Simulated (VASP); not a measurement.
# InAs (F-43m) in VASP: single point with PBE

Aim: the single point of InAs with PBE.

All numbers are computed with VASP 6.6.1; they aren't measurements. Logs are shortened: lines on timing, memory, paths and dates and some standing lists are left out, and cuts for length are marked.

## 1. The cell of the first run

It takes space group F-43m (No. 216, cubic). Conventional cell: a = 6.187 Å, b = 6.187 Å, c = 6.187 Å, α = 90.00°, β = 90.00°, γ = 90.00°. Within 3.5 Å of In (site symmetry -43m) lie 4 As at 2.68 Å. Within 3.5 Å of As (site symmetry -43m) lie 4 In at 2.68 Å.

## 2. Single point, PBE

File INCAR:

```
PREC = Accurate
ENCUT = 500
EDIFF = 1E-6
ISMEAR = 0
SIGMA = 0.1
LREAL = False
LASPH = True
NELM = 120
ALGO = Normal
ISIF = 2
LWAVE = False
LCHARG = False
GGA = PE
NBANDS = 16
GGA_COMPAT = False
```

File KPOINTS:

```
regular mesh
0
Gamma
  12 12 12
```

File POSCAR:

```
InAs
1.0
    0.0000000000      3.0932871660      3.0932871660
    3.0932871660      0.0000000000      3.0932871660
    3.0932871660      3.0932871660      0.0000000000
In As
1 1
Direct
    0.0000000000      0.0000000000      0.0000000000
    0.2500000000      0.2500000000      0.2500000000
```

Potentials or basis: VASP PAW PBE potentials, release 64 (In_d, As).

Launch:

```
$ cat potpaw_PBE.64/In_d/POTCAR potpaw_PBE.64/As/POTCAR > POTCAR
$ mpirun -np 1 vasp_std > vasp.out
```

OUTCAR:

```text
PREC = Accurate
   ENCUT = 500
   EDIFF = 1E-6
   ISMEAR = 0
   LREAL = False
   LASPH = True
   NELM = 120
   ISIF = 2
   GGA = PE

 ion  position               nearest neighbor table
   1  0.000  0.000  0.000-   2 2.68   2 2.68   2 2.68   2 2.68
   2  0.250  0.250  0.250-   1 2.68   1 2.68   1 2.68   1 2.68

  LATTYP: Found a face centered cubic cell.
 ALAT       =     6.1865743320

  Lattice vectors:

 A1 = (   0.0000000000,   3.0932871660,   3.0932871660)
 A2 = (   3.0932871660,   0.0000000000,   3.0932871660)
 A3 = (   3.0932871660,   3.0932871660,   0.0000000000)

Analysis of symmetry for initial positions (statically):
=====================================================================
 Subroutine PRICEL returns:
 Original cell was already a primitive cell.

 Routine SETGRP: Setting up the symmetry group for a
 face centered cubic supercell.

 Subroutine GETGRP returns: Found 24 space group operations
 (whereof 24 operations were pure point group operations)
 out of a pool of 48 trial point group operations.

The static configuration has the point symmetry T_d .

Analysis of symmetry for dynamics (positions and initial velocities):
=====================================================================
 Subroutine PRICEL returns:
 Original cell was already a primitive cell.

 Routine SETGRP: Setting up the symmetry group for a
 face centered cubic supercell.

 Subroutine GETGRP returns: Found 24 space group operations
 (whereof 24 operations were pure point group operations)
 out of a pool of 48 trial point group operations.

The dynamic configuration has the point symmetry T_d .

 Subroutine INISYM returns: Found 24 space group operations
 (whereof 24 operations are pure point group operations),
 and found     1 'primitive' translations

----------------------------------------------------------------------------------------

                                     Primitive cell

  volume of cell :      59.1958

  direct lattice vectors                    reciprocal lattice vectors
     0.000000000  3.093287166  3.093287166    -0.161640343  0.161640343  0.161640343
     3.093287166  0.000000000  3.093287166     0.161640343 -0.161640343  0.161640343
     3.093287166  3.093287166  0.000000000     0.161640343  0.161640343 -0.161640343

  length of vectors
     4.374568662  4.374568662  4.374568662     0.279969287  0.279969287  0.279969287

  position of ions in fractional coordinates (direct lattice)
     0.000000000  0.000000000  0.000000000
[... 72 lines left out ...]
   ISPIN  =      1    spin polarized calculation?
   LNONCOLLINEAR =      F non collinear calculations
   LSORBIT =      F    spin-orbit coupling
   LASPH  =      T    aspherical Exc in radial PAW
   ENCUT  =  500.0 eV  36.75 Ry    6.06 a.u.   7.98  7.98  7.98*2*pi/ulx,y,z
   NELM   =    120;   NELMIN=  2; NELMDL= -5     # of ELM steps
   EDIFF  = 0.1E-05   stopping-criterion for ELM
   LREAL  =      F    real-space projection
   EDIFFG = 0.1E-04   stopping-criterion for IOM
   NSW    =      0    number of steps for IOM
   IBRION =     -1    ionic relax: 0-MD 1-quasi-New 2-CG
   NFREE  =      0    steps in history (QN), initial steepest desc. (CG)
   ISIF   =      2    stress and relaxation
   ISYM   =      2    0-nonsym 1-usesym 2-fastsym
   POTIM  = 0.5000    time-step for ionic-motion
   TEBEG  =    0.0;   TEEND  =   0.0 temperature during run
   PSTRESS=    0.0 pullay stress
   NELECT =      18.0000    total number of electrons
   NUPDOWN=      -1.0000    fix difference up-down
   EMIN   =  10.00;   EMAX   =-10.00  energy-range for DOS
   EFERMI =   0.00;   METHOD = LEGACY
   ISMEAR =     0;   SIGMA  =   0.10  broadening in eV -4-tet -1-fermi 0-gaus
   EFERMI_NEDOS =   21; number of points for ismear=-14 and -15
   IALGO  =     38    algorithm
   IMIX   =      4    mixing-type and parameters
     AMIX     =   0.40;   BMIX     =  1.00
     AMIX_MAG =   1.60;   BMIX_MAG =  1.00
  volume/ion in A,a.u.               =      29.60       199.74
  Fermi-wavevector in a.u.,A,eV,Ry     =   1.100868  2.080340 16.489055  1.211911
  Thomas-Fermi vector in A             =   2.237287
   LORBIT       =      0    0 simple, 1 ext, 2 COOP (PROOUT), +10 PAW based schemes
   GGA     = PE    functional components
   LHFCALC =     F    Hartree Fock is set to
   AEXX    =    0.0000 exact exchange contribution
   IVDW    =     0    specifies the selected vdW correction
   LEPSILON=     F    determine dielectric tensor
   LRPA    =     F    only Hartree local field effects (RPA)
 non-spin polarized calculation
 Gauss-broadening in eV      SIGMA  =   0.10
  energy-cutoff  :      500.00
  volume of cell :       59.20
 maximum number of plane-waves:      1524
   NGX = 15   NGY = 15   NGZ = 15

 number of electron      18.0000010 magnetization

 Free energy of the ion-electron system (eV)
  ---------------------------------------------------
  ext. energy  EPLUGINS =         0.00000000
  ---------------------------------------------------
  free energy    TOTEN  =        -7.71979818 eV

  energy without entropy =       -7.71963970  energy(sigma->0) =       -7.71971894

 E-fermi :   3.9053     XC(G=0):  -8.7965

 val. band max:        3.8401169775   @ k =   0.0000   0.0000   0.0000
 cond. band min:       4.4649247182   @ k =   0.0833   0.0000   0.0000
 fundamental gap:      0.6248077408
 Fermi energy:         3.9052804796

 k-point     1 :       0.0000    0.0000    0.0000
  band No.  band energies     occupation
      1     -10.4265      2.00000
      2     -10.4265      2.00000
      3     -10.4265      2.00000
      4     -10.3267      2.00000
      5     -10.3267      2.00000
      6      -7.6012      2.00000
[... 433 lines left out ...]
      3     -10.3923      2.00000
      4     -10.3258      2.00000
      5     -10.3217      2.00000
      6      -6.2036      2.00000
[... 8 lines left out ...]
     15      13.3375      0.00000
     16      13.7577      0.00000

 [... further k-points ...]
[... 5 lines left out ...]
  --------------------------------------------------------------------------------------
  -------------------------------------------------------------------------------------
  Total        0.0153328      0.0153328      0.0153328      0.0000000      0.0000000      0.0000000
  in kB        0.4149926      0.4149926      0.4149926      0.0000000      0.0000000      0.0000000
  external PRESSURE =       0.4149926 kB  Pullay stress =       0.0000000 kB

 VOLUME and BASIS-vectors are now :
 -----------------------------------------------------------------------------
  energy-cutoff  :      500.00
  volume of cell :       59.20
      direct lattice vectors                 reciprocal lattice vectors
     0.000000000  3.093287166  3.093287166    -0.161640343  0.161640343  0.161640343
     3.093287166  0.000000000  3.093287166     0.161640343 -0.161640343  0.161640343
     3.093287166  3.093287166  0.000000000     0.161640343  0.161640343 -0.161640343

 POSITION                                       TOTAL-FORCE (eV/Angst)
 -----------------------------------------------------------------------------------
      0.00000      0.00000      0.00000         0.000000      0.000000      0.000000
      1.54664      1.54664      1.54664        -0.000000     -0.000000     -0.000000
 -----------------------------------------------------------------------------------
    total drift:                               -0.000000     -0.000000      0.000000

  FREE ENERGIE OF THE ION-ELECTRON SYSTEM (eV)
  ---------------------------------------------------
  free  energy   TOTEN  =        -7.7197981846 eV

  energy  without entropy=       -7.7196396960  energy(sigma->0) =       -7.71971894
```

stdout:

```text
POSCAR found type information on POSCAR InAs
 POSCAR found :  2 types and       2 ions
 scaLAPACK will be used
 LDA part: xc-table for (Slater+PW92), standard interpolation
 POSCAR, INCAR and KPOINTS ok, starting setup
 FFT: planning ... GRIDC
 FFT: planning ... GRID_SOFT
 FFT: planning ... GRID
 WAVECAR not read
 entering main loop
```

It took 43 s on 1 thread of Intel Xeon (Emerald Rapids), shared host; peak memory 0.22 GiB.

What came out:

* Free energy: -7.7198 eV
* Pressure: 0.0 GPa
* Band gap on the k mesh: zero (filled and empty bands touch)

Caveat: semilocal functionals underestimate gaps, and a narrow one can read as zero; spin-orbit coupling is left out, which moves the levels of the heavy elements.

The gap in the log of VASP goes by the Fermi energy; the results here count the filled bands.